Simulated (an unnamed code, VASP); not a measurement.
## Two plane-wave programs on MgZn3O4

INCAR

```
SYSTEM = MgZn3O4
PREC     = Accurate       ! precision mode
ENCUT    = 600            ! plane-wave cutoff, eV
EDIFF    = 1E-6           ! SCF threshold, eV
ISMEAR   = 0              ! smearing method
SIGMA    = 0.02           ! smearing width, eV
LREAL    = .False.        ! projectors in reciprocal space
LASPH    = .True.         ! aspherical terms in the spheres
NELM     = 60             ! most SCF steps
ALGO     = Normal         ! electronic algorithm
ISIF     = 3              ! what is computed and relaxed
LWAVE    = .False.        ! write WAVECAR
LCHARG   = .False.        ! write CHGCAR
GGA      = PE             ! functional
IBRION   = 2              ! ionic algorithm
NSW      = 100            ! ionic steps
EDIFFG   = -0.01          ! ionic threshold
```

KPOINTS

```
regular mesh
0
Gamma
  6 6 6
  0 0 0
```

File POSCAR:

```
MgZn3O4
1.0
    4.5982569100      0.0000000000      0.0000000000
    0.0000000000      4.5982569100      0.0000000000
    0.0000000000      0.0000000000      4.5982569100
Mg Zn O
1 3 4
Direct
    0.0000000000      0.0000000000      0.0000000000
    0.5000000000      0.0000000000      0.5000000000
    0.5000000000      0.5000000000      0.0000000000
    0.0000000000      0.5000000000      0.5000000000
    0.2500000000      0.7500000000      0.7500000000
    0.2500000000      0.2500000000      0.2500000000
    0.7500000000      0.7500000000      0.2500000000
    0.7500000000      0.2500000000      0.7500000000
```

Input for the unnamed code:

```yaml
crystal:
  lattice:
    - [4.59825691, 0.0, 0.0]
    - [0.0, 4.59825691, 0.0]
    - [0.0, 0.0, 4.59825691]
  atoms:
    - { symbol: Mg, position: [0.0, 0.0, 0.0] }
    - { symbol: Zn, position: [0.5, 0.0, 0.5] }
    - { symbol: Zn, position: [0.5, 0.5, 0.0] }
    - { symbol: Zn, position: [0.0, 0.5, 0.5] }
    - { symbol: O, position: [0.25, 0.75, 0.75] }
    - { symbol: O, position: [0.25, 0.25, 0.25] }
    - { symbol: O, position: [0.75, 0.75, 0.25] }
    - { symbol: O, position: [0.75, 0.25, 0.75] }
basis:
  ecutwfc: 420
kpoints:
  mp_grid: { grid: [6, 6, 6] }
hamiltonian:
  xc: pbe
scf:
  occupations: { method: gaussian, width: 0.02 }
output:
  forces: true
  stress: true
  eigenvalues: true
relax:
  adjacent_minimum: "off"
  f_tol: 0.01
  max_steps: 80
  cell: { stress_tol: 0.05 }
```

Alike in both runs: task relaxation of cell and atoms; functional PBE; k mesh 6 × 6 × 6; occupations gaussian, width 0.02 eV; no spin polarisation.

|  | VASP | unnamed code |
| --- | --- | --- |
| version | VASP 6.6.1 | unnamed code |
| potentials or method | VASP PAW PBE potentials, release 64 (Mg, Zn, O), cutoff 600 eV | scalar-relativistic, plane waves, PAW |
| valence electrons in the cell | 62 | 70 |

VASP gave:

| Item | Value |
| --- | --- |
| gap on the k mesh at the Fermi level, each at its own relaxed structure (eV) | 1.27 |
| relaxed volume (Å³/atom) | 12.32 |
| relaxed cell length with the largest relative difference (Å) | 4.619 |

**Question.** Which values does the unnamed code return?

**Answer.** gap on the k mesh at the Fermi level, each at its own relaxed structure (eV): 1.29; relaxed volume (Å³/atom): 12.27; relaxed cell length with the largest relative difference (Å): 4.613.

VASP's potentials hold 62 valence electrons a cell and the unnamed code's 70, so a difference there can come from the potentials and not from the codes.

How long it took:

- unnamed code: 15 s of wall time on 1 thread of an Intel Xeon 6975P-C (Granite Rapids), started by `dft run input.yaml --threads 1 --pin off --max-ram 2560MiB --backend cpu --events-out ev --progress --plain --runs-dir out`.

Each run was timed once on a host shared with other jobs, which can slow it. The unnamed code's time covers its whole relaxation, of 4 steps. The unnamed code was a development build. These times show the scale of the cost.
